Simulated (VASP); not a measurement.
# BeSeO4 (Cmmm) in VASP: notebook

BeSeO4 is run at these levels: PBE; tasks: relaxation of cell and atoms.

Everything below comes from runs of VASP 6.6.1. Logs are shortened: lines on timing, memory, paths and dates and some standing lists are left out, and cuts for length are marked.

### 1 The cell of the first run

The structure is orthorhombic, space group Cmmm (No. 65). Conventional cell: a = 5.749 Å, b = 7.939 Å, c = 2.693 Å, α = 90.00°, β = 90.00°, γ = 90.00°. Within 2.3 Å of Be (site symmetry mmm) lie 4 O at 1.72 Å. Within 2.4 Å of Se (site symmetry mmm) lie 6 O at 1.80 to 1.84 Å. Within 2.4 Å of O (site symmetry m2m) lie 2 Se at 1.84 Å. Within 2.3 Å of O (site symmetry 2mm) lie 2 Be at 1.72 Å and 1 Se at 1.80 Å and 1 O at 2.15 Å.

The cell was generated, and may not be a known phase.

### 2 Relaxation of cell and atoms, PBE

INCAR

```
SYSTEM = BeSeO4
PREC = Accurate
ENCUT = 600
EDIFF = 1E-7
ISMEAR = 0
SIGMA = 0.02
LREAL = .False.
LASPH = .True.
NELM = 120
ALGO = Normal
ISIF = 3
LWAVE = .False.
LCHARG = .False.
GGA = PE
IBRION = 2
NSW = 100
EDIFFG = -0.01
GGA_COMPAT = .False.
NELMIN = 4
```

KPOINTS

```
regular mesh
0
Gamma
  6 6 10
  0 0 0
```

POSCAR

```
BeSeO4
1.0
    2.8747279117     -3.9695057600      0.0000000000
    2.8747279117      3.9695057600      0.0000000000
    0.0000000000      0.0000000000      2.6930992439
Be Se O
1 1 4
Direct
    0.0000000000      0.0000000000      0.0000000000
    0.5000000000      0.5000000000      0.5000000000
    0.6580576981      0.3419423019      0.0000000000
    0.8130944105      0.8130944105      0.5000000000
    0.3419423019      0.6580576981      0.0000000000
    0.1869055895      0.1869055895      0.5000000000
```

Potentials or basis: VASP PAW PBE potentials, release 64 (Be, Se, O).

Launch:

```sh
cat potpaw_PBE.64/Be/POTCAR potpaw_PBE.64/Se/POTCAR potpaw_PBE.64/O/POTCAR > POTCAR
mpirun -np 1 vasp_std > vasp.out
```

OUTCAR:

```text
SYSTEM = BeSeO4
   PREC = Accurate
   ENCUT = 600
   EDIFF = 1E-7
   ISMEAR = 0
   LREAL = .False.
   LASPH = .True.
   NELM = 120
   ISIF = 3
   GGA = PE
   IBRION = 2
   NSW = 100
   EDIFFG = -0.01
   NELMIN = 4

 ion  position               nearest neighbor table
   1  0.000  0.000  0.000-   4 1.72   6 1.72   4 1.72   6 1.72
   2  0.500  0.500  0.500-   4 1.80   6 1.80   5 1.84   3 1.84   3 1.84   5 1.84
   3  0.658  0.342  0.000-   2 1.84   2 1.84
   4  0.813  0.813  0.500-   1 1.72   1 1.72   2 1.80
   5  0.342  0.658  0.000-   2 1.84   2 1.84
   6  0.187  0.187  0.500-   1 1.72   1 1.72   2 1.80

  LATTYP: Found a base centered orthorhombic cell.
 ALAT       =     5.7494558234
 B/A-ratio  =     1.3808283364
 C/A-ratio  =     0.4684094159

  Lattice vectors:

 A1 = (   2.8747279117,  -3.9695057600,   0.0000000000)
 A2 = (   2.8747279117,   3.9695057600,   0.0000000000)
 A3 = (   0.0000000000,   0.0000000000,   2.6930992439)

Analysis of symmetry for initial positions (statically):
=====================================================================
 Subroutine PRICEL returns:
 Original cell was already a primitive cell.

 Routine SETGRP: Setting up the symmetry group for a
 base centered orthorhombic supercell.

 Subroutine GETGRP returns: Found  8 space group operations
 (whereof  8 operations were pure point group operations)
 out of a pool of  8 trial point group operations.

The static configuration has the point symmetry D_2h.

Analysis of symmetry for dynamics (positions and initial velocities):
=====================================================================
 Subroutine PRICEL returns:
 Original cell was already a primitive cell.

 Routine SETGRP: Setting up the symmetry group for a
 base centered orthorhombic supercell.

 Subroutine GETGRP returns: Found  8 space group operations
 (whereof  8 operations were pure point group operations)
 out of a pool of  8 trial point group operations.

The dynamic configuration has the point symmetry D_2h.

 Subroutine INISYM returns: Found  8 space group operations
 (whereof  8 operations are pure point group operations),
 and found     1 'primitive' translations

----------------------------------------------------------------------------------------

                                     Primitive cell

  volume of cell :      61.4633

  direct lattice vectors                    reciprocal lattice vectors
     2.874727912 -3.969505760  0.000000000     0.173929504 -0.125960266  0.000000000
     2.874727912  3.969505760  0.000000000     0.173929504  0.125960266  0.000000000
     0.000000000  0.000000000  2.693099244     0.000000000  0.000000000  0.371319402

  length of vectors
     4.901126049  4.901126049  2.693099244     0.214749763  0.214749763  0.371319402

  position of ions in fractional coordinates (direct lattice)
     0.000000000  0.000000000  0.000000000
     0.500000000  0.500000000  0.500000000
     0.658057698  0.341942302  0.000000000
     0.813094410  0.813094410  0.500000000
     0.341942302  0.658057698  0.000000000
     0.186905590  0.186905590  0.500000000

  ion indices of the primitive-cell ions
   primitive index   ion index
                 1           1
                 2           2
                 3           3
                 4           4
                 5           5
                 6           6

----------------------------------------------------------------------------------------

 KPOINTS: regular mesh

Automatic generation of k-mesh.
 Grid dimensions read from file:
 generate k-points for:    6    6   10

 Generating k-lattice:

  Cartesian coordinates                     Fractional coordinates (reciprocal lattice)
     0.028988251 -0.020993378  0.000000000     0.166666667  0.000000000  0.000000000
     0.028988251  0.020993378  0.000000000     0.000000000  0.166666667  0.000000000
     0.000000000  0.000000000  0.037131940     0.000000000  0.000000000  0.100000000

  Length of vectors
     0.035791627  0.035791627  0.037131940

  Shift w.r.t. Gamma in fractional coordinates (k-lattice)
     0.000000000  0.000000000  0.000000000

 Subroutine IBZKPT returns following result:
 ===========================================

 Found     78 irreducible k-points:

 Following reciprocal coordinates:
            Coordinates               Weight
  0.000000  0.000000  0.000000      1.000000
  0.166667 -0.000000  0.000000      4.000000
  0.333333  0.000000  0.000000      4.000000
  0.500000  0.000000  0.000000      2.000000
  0.166667  0.166667  0.000000      2.000000
  0.333333  0.166667  0.000000      4.000000
[... 16 lines left out ...]
  0.333333  0.333333  0.100000      4.000000
  0.500000  0.333333  0.100000      8.000000
 [... further k-points ...]
   k-points           NKPTS =     78   k-points in BZ     NKDIM =     78   number of bands    NBANDS=     20
   number of dos      NEDOS =    301   number of ions     NIONS =      6
   total plane-waves  NPLWV =  38400
   dimension x,y,z NGX =    40 NGY =   40 NGZ =   24
   dimension x,y,z NGXF=    80 NGYF=   80 NGZF=   48
   ions per type =               1   1   4
   NGX,Y,Z   is equivalent  to a cutoff of  13.57, 13.57, 14.82 a.u.
   NGXF,Y,Z  is equivalent  to a cutoff of  27.14, 27.14, 29.63 a.u.
 SYSTEM =  BeSeO4
   PREC   = accura    normal or accurate (medium, high low for compatibility)
   ISTART =      0    job   : 0-new  1-cont  2-samecut
   ICHARG =      2    charge: 1-file 2-atom 10-const
   ISPIN  =      1    spin polarized calculation?
   LNONCOLLINEAR =      F non collinear calculations
   LSORBIT =      F    spin-orbit coupling
   LASPH  =      T    aspherical Exc in radial PAW
   ENCUT  =  600.0 eV  44.10 Ry    6.64 a.u.   9.79  9.79  5.38*2*pi/ulx,y,z
   NELM   =    120;   NELMIN=  4; NELMDL= -5     # of ELM steps
   EDIFF  = 0.1E-06   stopping-criterion for ELM
   LREAL  =      F    real-space projection
   EDIFFG = -.1E-01   stopping-criterion for IOM
   NSW    =    100    number of steps for IOM
   IBRION =      2    ionic relax: 0-MD 1-quasi-New 2-CG
   NFREE  =      1    steps in history (QN), initial steepest desc. (CG)
   ISIF   =      3    stress and relaxation
   ISYM   =      2    0-nonsym 1-usesym 2-fastsym
   POTIM  = 0.5000    time-step for ionic-motion
   TEBEG  =    0.0;   TEEND  =   0.0 temperature during run
   PSTRESS=    0.0 pullay stress
   NELECT =      32.0000    total number of electrons
   NUPDOWN=      -1.0000    fix difference up-down
   EMIN   =  10.00;   EMAX   =-10.00  energy-range for DOS
   EFERMI =   0.00;   METHOD = LEGACY
   ISMEAR =     0;   SIGMA  =   0.02  broadening in eV -4-tet -1-fermi 0-gaus
   EFERMI_NEDOS =   21; number of points for ismear=-14 and -15
   IALGO  =     38    algorithm
   IMIX   =      4    mixing-type and parameters
     AMIX     =   0.40;   BMIX     =  1.00
     AMIX_MAG =   1.60;   BMIX_MAG =  1.00
  volume/ion in A,a.u.               =      10.24        69.13
  Fermi-wavevector in a.u.,A,eV,Ry     =   1.317002  2.488772 23.599214  1.734493
  Thomas-Fermi vector in A             =   2.447074
   LORBIT       =      0    0 simple, 1 ext, 2 COOP (PROOUT), +10 PAW based schemes
   GGA     = PE    functional components
   LHFCALC =     F    Hartree Fock is set to
   AEXX    =    0.0000 exact exchange contribution
   IVDW    =     0    specifies the selected vdW correction
   LEPSILON=     F    determine dielectric tensor
   LRPA    =     F    only Hartree local field effects (RPA)
 conjugate gradient relaxation of ions
 non-spin polarized calculation
 Gauss-broadening in eV      SIGMA  =   0.02
  energy-cutoff  :      600.00
  volume of cell :       61.46
 maximum number of plane-waves:      2080
   NGX = 19   NGY = 19   NGZ = 11

--------------------------------------- Ionic step        1  -------------------------------------------

 number of electron      31.9999996 magnetization

 Free energy of the ion-electron system (eV)
  ---------------------------------------------------
  ext. energy  EPLUGINS =         0.00000000
  ---------------------------------------------------
  free energy    TOTEN  =       -32.96745844 eV

  energy without entropy =      -32.96745844  energy(sigma->0) =      -32.96745844

------------------------ aborting loop because EDIFF is reached ----------------------------------------

  FORCE on cell =-STRESS in cart. coord.  units (eV):
  Direction    XX          YY          ZZ          XY          YZ          ZX
  --------------------------------------------------------------------------------------
  -------------------------------------------------------------------------------------
  Total        0.2313390      0.1540771      0.3060952     -0.0000000      0.0000000      0.0000000
  in kB        6.0303696      4.0163650      7.9790559     -0.0000000      0.0000000      0.0000000
  external PRESSURE =       6.0085968 kB  Pullay stress =       0.0000000 kB
[... 101 lines left out ...]
  FREE ENERGIE OF THE ION-ELECTRON SYSTEM (eV)
  ---------------------------------------------------
  free  energy   TOTEN  =       -32.9683417863 eV

  energy  without entropy=      -32.9683417863  energy(sigma->0) =      -32.96834179

[... ionic steps 4 to 14 ...]

--------------------------------------- Ionic step       15  -------------------------------------------

 number of electron      31.9999991 magnetization

------------------------ aborting loop because EDIFF is reached ----------------------------------------

  FORCE on cell =-STRESS in cart. coord.  units (eV):
  Direction    XX          YY          ZZ          XY          YZ          ZX
  --------------------------------------------------------------------------------------
  -------------------------------------------------------------------------------------
  Total       -0.0361188      0.0179436     -0.0318294     -0.0000000      0.0000000      0.0000000
  in kB       -0.9713808      0.4825769     -0.8560207     -0.0000000      0.0000000      0.0000000
  external PRESSURE =      -0.4482749 kB  Pullay stress =       0.0000000 kB
[... 65 lines left out ...]
  energy  without entropy=      -32.9710793484  energy(sigma->0) =      -32.97107935

--------------------------------------- Ionic step       17  -------------------------------------------

 number of electron      31.9999991 magnetization

 Free energy of the ion-electron system (eV)
  ---------------------------------------------------
  ext. energy  EPLUGINS =         0.00000000
  ---------------------------------------------------
  free energy    TOTEN  =       -32.97109140 eV

  energy without entropy =      -32.97109140  energy(sigma->0) =      -32.97109140

 E-fermi :   3.3631     XC(G=0): -10.5195

 val. band max:        3.2566483285   @ k =   0.0000   0.0000   0.0000
 cond. band min:       3.9735912543   @ k =   0.0000   0.0000   0.0000
 fundamental gap:      0.7169429258
 Fermi energy:         3.3631160315

 k-point     1 :       0.0000    0.0000    0.0000
  band No.  band energies     occupation
      1     -19.7770      2.00000
      2     -15.7555      2.00000
      3     -14.9877      2.00000
      4     -14.6329      2.00000
      5      -7.7463      2.00000
      6      -2.9196      2.00000
[... 12 lines left out ...]
     19      10.4274      0.00000
[... 513 lines left out ...]
      4     -14.3831      2.00000
      5      -7.3206      2.00000
      6      -3.6294      2.00000
[... 12 lines left out ...]
     19      10.3111      0.00000
     20      11.8234      0.00000

 [... further k-points ...]
[... 5 lines left out ...]
  --------------------------------------------------------------------------------------
  -------------------------------------------------------------------------------------
  Total        0.0114092      0.0033891     -0.0025618      0.0000000      0.0000000      0.0000000
  in kB        0.3069058      0.0911656     -0.0689131      0.0000000      0.0000000      0.0000000
  external PRESSURE =       0.1097194 kB  Pullay stress =       0.0000000 kB
[... 21 lines left out ...]
  FREE ENERGIE OF THE ION-ELECTRON SYSTEM (eV)
  ---------------------------------------------------
  free  energy   TOTEN  =       -32.9710913997 eV

  energy  without entropy=      -32.9710913997  energy(sigma->0) =      -32.97109140

 reached required accuracy - stopping structural energy minimisation
```

It took 21 min on 1 thread of Oxide Virtual Turin-like, shared host; peak memory 0.24 GiB.

What came out:

```
Free energy                           : -32.9711 eV
Relaxed volume                        : 9.93 Å³/atom
Relaxed cell                          : a = 4.789 Å, b = 4.789 Å, c = 2.704 Å, α = 90.00°, β = 90.00°, γ = 106.18°
Space group after relaxing (to 0.1 Å) : Cmmm (No. 65)
Energy gained by relaxing             : 0.6 meV/atom
Ionic steps                           : 17
Pressure after relaxing               : 0.0 GPa
Band gap on the k mesh                : 0.72 eV
```

Forces on the atoms (eV/Å):
```
Be   0.000  0.000  0.000
Se   0.000  0.000  0.000
O    0.000  0.001  0.000
O    0.002  0.000  0.000
O    0.000 -0.001  0.000
O   -0.002  0.000  0.000
```

Step by step:
```csv
step,energy change (eV),largest force (eV/Å),pressure (GPa),volume (Å³)
1,0.0000,0.1181,0.60,61.46
2,-0.0001,0.0870,-0.80,61.81
3,-0.0009,0.0134,-0.12,61.64
4,-0.0010,0.0178,-0.08,61.58
5,-0.0012,0.0449,0.02,61.43
6,-0.0012,0.0636,0.07,61.36
7,-0.0012,0.0629,0.07,61.34
8,-0.0013,0.0602,0.07,61.31
9,-0.0015,0.0549,0.05,61.23
10,-0.0019,0.0448,0.02,61.08
11,-0.0024,0.0252,-0.02,60.77
12,-0.0031,0.0118,-0.07,60.16
13,-0.0025,0.0716,-0.05,58.94
14,-0.0032,0.0301,-0.06,59.82
15,-0.0036,0.0126,-0.04,59.57
16,-0.0036,0.0111,-0.05,59.58
17,-0.0036,0.0024,0.01,59.56
```

Final structure:
```cif
data_structure
_symmetry_space_group_name_H-M 'P 1'
_symmetry_Int_Tables_number 1
_cell_length_a 4.7892
_cell_length_b 4.7892
_cell_length_c 2.7039
_cell_angle_alpha 90.000
_cell_angle_beta 90.000
_cell_angle_gamma 106.181
_cell_volume 59.56
loop_
_atom_site_label
_atom_site_type_symbol
_atom_site_fract_x
_atom_site_fract_y
_atom_site_fract_z
_atom_site_occupancy
Be1 Be 0.00000 0.00000 0.00000 1
Se1 Se 0.50000 0.50000 0.50000 1
O1 O 0.66415 0.33585 0.00000 1
O2 O 0.81307 0.81307 0.50000 1
O3 O 0.33585 0.66415 0.00000 1
O4 O 0.18693 0.18693 0.50000 1
```

Levels at points of the mesh, in eV from the valence-band top:
```
           k point  band 12  band 13  band 14  band 15  band 16  band 17  band 18  band 19  band 20
(0.00, 0.00, 0.00)    -2.06    -1.52    -1.07    -0.99     0.00     0.72     4.00     7.17     7.97
(0.50, 0.00, 0.00)    -2.42    -2.38    -1.27    -0.98    -0.79     2.46     4.67     7.48     7.51
(0.50, 0.50, 0.00)    -2.86    -2.18    -1.82    -1.08    -0.36     1.36     4.72     7.38     8.95
(0.00, 0.00, 0.50)    -2.36    -2.12    -1.76    -1.41    -1.33     1.76     7.55     8.40     8.92
(0.50, 0.00, 0.50)    -2.26    -1.80    -1.71    -1.63    -0.72     3.08     6.52     6.90     8.71
(0.50, 0.50, 0.50)    -2.47    -1.49    -1.47    -1.37    -1.09     1.71     6.61     7.97     8.21
```

A k mesh can miss the band edges.

(Continued in part 2 of 2.)
